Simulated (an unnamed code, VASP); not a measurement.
# One calculation of TaSi2, two programs

```xyz
18
Lattice="-4.7610 0.0000 0.0000 -2.3805 -4.1231 0.0000 -0.9522 1.6493 13.1123" Properties=species:S:1:pos:R:3 pbc="T T T"
Ta   -2.3805    0.0000    1.0929
Ta   -2.3805    0.0000    7.6491
Ta   -1.1902   -2.0616   12.0198
Ta   -1.1902   -2.0616    5.4637
Ta   -3.5707   -2.0616    9.8344
Ta   -3.5707   -2.0616    3.2783
Si   -2.3805   -2.8096    1.0929
Si   -2.3805   -2.8096    7.6491
Si   -3.5180   -3.4664   12.0198
Si   -3.5180   -3.4664    5.4637
Si   -1.1375   -0.6567    9.8344
Si   -1.1375   -0.6567    3.2783
Si   -4.7610   -1.3135    1.0929
Si   -4.7610   -1.3135    7.6491
Si   -3.6235   -0.6567   12.0198
Si   -3.6235   -0.6567    5.4637
Si   -6.0040   -3.4664    9.8344
Si   -6.0040   -3.4664    3.2783
```

Alike in both runs: task single point; functional PBEsol; k mesh 9 × 9 × 3; occupations gaussian, width 0.15 eV; no spin polarisation.

|  | VASP | unnamed code |
| --- | --- | --- |
| version | VASP 6.6.1 | unnamed code |
| potentials or method | VASP PAW PBE potentials, release 64 (Ta_pv, Si) | scalar-relativistic, plane waves, PAW |
| plane-wave cutoff (eV) | 520 | 420 |
| valence electrons in the cell | 114 | 126 |

```tsv
	VASP	unnamed code	unnamed code less VASP
gap on the k mesh at the Fermi level (eV)	none	none	-
pressure (GPa)	5.6	5.2	-0.38
traceless stress, the component that is largest in VASP (GPa)	10.77	10.61	-0.161
rms of the force components (eV/Å)	1.612	1.589	-0.0228
```

VASP's potentials were made for PBE, not for PBEsol. Atom by atom the forces differ by 0.024 eV/Å (rms over components). A gap of «none» marks a metal or a gap that the smearing closes. The functional is the same, so the differences come from potentials, cutoffs and numerics. VASP's potentials hold 114 valence electrons a cell and the unnamed code's 126, so a difference there can come from the potentials and not from the codes.

Spin-orbit coupling is off throughout.

Time and hardware:

|  | VASP | unnamed code |
| --- | --- | --- |
| wall time | not given | 45 s |
| run on | 1 core | 2 threads |
| processor | Intel Xeon 8259CL | Intel Xeon Platinum 8559C (Emerald Rapids) |
| launch command | `mpirun -np 1 vasp_std > vasp.out` | `dft run input.yaml --threads 2 --pin off --max-ram 5120MiB --backend cpu --events-out ev --progress --plain --runs-dir out` |

Each time is that of a single run on a shared host, so it is rough. A time includes anything else that the run computed. The unnamed code was a development build.
